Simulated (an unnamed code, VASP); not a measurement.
## One calculation of MgI2, two programs

```xyz
3
Lattice="4.3235 0.0000 0.0000 -2.1618 3.7443 0.0000 0.0000 0.0000 6.7063" Properties=species:S:1:pos:R:3 pbc="T T T"
Mg    0.0000    0.0000    0.0000
I     0.0000    2.4962    1.6102
I     2.1618    1.2481    5.0960
```

Change from the starting cell: epitaxial_xy strain +4.0%.

Alike in both runs: task single point; functional HSE06; k mesh 6 × 6 × 4; no spin polarisation.

|  | VASP | unnamed code |
| --- | --- | --- |
| version | VASP 6.6.1 | unnamed code |
| potentials or method | VASP PAW PBE potentials, release 64 (Mg, I) | plane waves, PAW |
| plane-wave cutoff (eV) | 520 | 420 |
| occupations | gaussian, width 0.01 eV | fixed |
| valence electrons in the cell | 16 | 44 |

The unnamed code gave:

```
gap on the k mesh at the Fermi level (eV)                     : 4.10
pressure (GPa)                                                : -0.9
traceless stress, the component that is largest in VASP (GPa) : 1.42
rms of the force components (eV/Å)                            : 0.052
```

Problem. Estimate VASP's values.

Solution. gap on the k mesh at the Fermi level (eV): 4.05; pressure (GPa): -1.0; traceless stress, the component that is largest in VASP (GPa): 1.43; rms of the force components (eV/Å): 0.060.

Atom by atom the forces differ by 0.009 eV/Å (rms over components). VASP's potentials hold 16 valence electrons a cell and the unnamed code's 44, so a difference there can come from the potentials and not from the codes. The unnamed code's warnings: stress exchange threshold loose, stress scf threshold loose.

Neither program's run includes spin-orbit coupling.

Run times:

- unnamed code: 7.2 min of wall time on 2 threads (processor not recorded), started by `dft run input.yaml --threads 2 --pin off --max-ram 2211MiB --backend cpu --events-out ev --progress --plain --runs-dir out`.

Each run was timed once on a shared host, so it is rough. A time includes anything else that the run computed. The unnamed code was a development build.
